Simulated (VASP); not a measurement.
Set up this calculation in VASP 6.6.1, as the native input.

```
Task                   : single point
Functional             : LDA
Potentials or basis    : VASP PAW LDA potentials, release 64 (Tl_d, Bi_d)
Cutoff                 : 500 eV
k mesh                 : 4 × 4 × 4
Occupations            : methfessel-paxton, width 0.1 eV
Spin                   : no spin polarisation
Dipole correction      : no
Further INCAR settings : ALGO = Normal; EDIFF = 1e-06; NBANDS = 37
```

The structure of TlBi3 lies in POSCAR:

```
TlBi3
1.0
    5.0351400000      0.0000000000      0.0000000000
    0.0000000000      5.0351400000      0.0000000000
    0.0000000000      0.0000000000      5.0351400000
Tl Bi
1 3
Direct
    0.0000000000      0.0000000000      0.0000000000
    0.0000000000      0.5000000000      0.5000000000
    0.5000000000      0.0000000000      0.5000000000
    0.5000000000      0.5000000000      0.0000000000
```

One way to write it, as run:

INCAR

```
SYSTEM = TlBi3
PREC = Accurate ; ENCUT = 500
EDIFF = 1E-6 ; ISMEAR = 1
SIGMA = 0.1 ; LREAL = .False.
LASPH = .True. ; NELM = 120
ALGO = Normal ; ISIF = 2
LWAVE = .False. ; LCHARG = .False.
NBANDS = 37 ; GGA_COMPAT = .False.
```

KPOINTS

```
regular mesh
0
Gamma
  4 4 4
  0 0 0
```

Potentials or basis: VASP PAW LDA potentials, release 64 (Tl_d, Bi_d).

Run with:

```sh
$ cat potpaw_LDA.64/Tl_d/POTCAR potpaw_LDA.64/Bi_d/POTCAR > POTCAR
$ mpirun -np 1 vasp_std > vasp.out
```

It gave:

The pressure is -3.9 GPa and the band gap on the k mesh is zero (bands 29 and 30 overlap by 3.99 eV).

Caveat: the cell stands under tension; spin-orbit coupling is left out, which moves the levels of the heavy elements.

Run time: 66 s on 1 thread of Intel(R) Xeon(R) Processor (Emerald Rapids) (shared host), peak memory 0.21 GiB.
